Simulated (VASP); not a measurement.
Here is a VASP 6.6.1 calculation.

The input POSCAR:

```
Te2Mo
1.0
    3.5613831954      0.0000000000      0.0000000000
   -1.7806915977      3.0842483198      0.0000000000
    0.0000000000      0.0000000000     38.9902681400
Te Mo
8 4
Direct
    0.3333333333      0.6666666667      0.8599190800
    0.3333333333      0.6666666667      0.2363693300
    0.6666666667      0.3333333333      0.6717768300
    0.6666666667      0.3333333333      0.0481819100
    0.6666666667      0.3333333333      0.7636306700
    0.6666666667      0.3333333333      0.1400809200
    0.3333333333      0.6666666667      0.9518180900
    0.3333333333      0.6666666667      0.3282231700
    0.3333333333      0.6666666667      0.7176620000
    0.3333333333      0.6666666667      0.0941411600
    0.6666666667      0.3333333333      0.9058588400
    0.6666666667      0.3333333333      0.2823380000
```

Contents of INCAR.step1:

```
SYSTEM = Te2Mo
  ALGO = Normal
  EDIFF = 1E-4
  ENCUT = 520
  GGA = PE
  ISMEAR = -1
  LASPH = .True.
  LCHARG = .False.
  LREAL = .False.
  LWAVE = .True.
  NBANDS = 64
  NELM = 100
  PREC = Accurate
  SIGMA = 0.05
```

INCAR.step2

```
SYSTEM = Te2Mo
  ALGO = Normal
  EDIFF = 1E-8
  ENCUT = 520
  ISIF = 2
  ISMEAR = -1
  ISTART = 1
  LASPH = .True.
  LCHARG = .False.
  LEFG = .True.
  LMIXTAU = .True.
  LREAL = .False.
  LWAVE = .False.
  METAGGA = R2SCAN
  NBANDS = 64
  NELM = 100
  PREC = Accurate
  SIGMA = 0.05
```

Contents of KPOINTS:

```
k-points
0
Gamma
  10 10 1
  0 0 0
```

Potentials or basis: VASP PAW PBE potentials, release 64 (Te, Mo_sv).

Launch:

```sh
$ cat potpaw_PBE.64/Te/POTCAR potpaw_PBE.64/Mo_sv/POTCAR > POTCAR
$ cp INCAR.step1 INCAR
$ mpirun -np 1 vasp_std > vasp.out
$ cp INCAR.step2 INCAR
$ mpirun -np 1 vasp_std > vasp.out
```

Question: Estimate the band gap on the k mesh.

Answer: 1.12 eV (least direct gap 1.24 eV).

Question: What does it give for the largest force?

Answer: 0.017 eV/Å.

Forces in eV/Å, atoms in the order of the input:
```
Te   0.000  0.000 -0.008
Te   0.000  0.000 -0.001
Te   0.000  0.000 -0.017
Te   0.000  0.000  0.001
Te   0.000  0.000  0.001
Te   0.000  0.000  0.008
Te   0.000  0.000 -0.001
Te   0.000  0.000  0.017
Mo   0.000  0.000  0.010
Mo   0.000  0.000 -0.008
Mo   0.000  0.000  0.008
Mo   0.000  0.000 -0.010
```

Caveat: there is no dipole correction, which matters where the two faces differ; without QUAD_EFG the Cq values of the log hold for a quadrupole moment of 1 mb, not for the nuclei; the PAW data sets were made with another functional, which shifts forces and pressure a little; spin-orbit coupling is left out, which moves the levels of the heavy elements.

The VASP run behind this (12 atoms in its input) needed 1.7 h on one MPI rank of AMD EPYC 9755. The host was shared, so the time is rough.
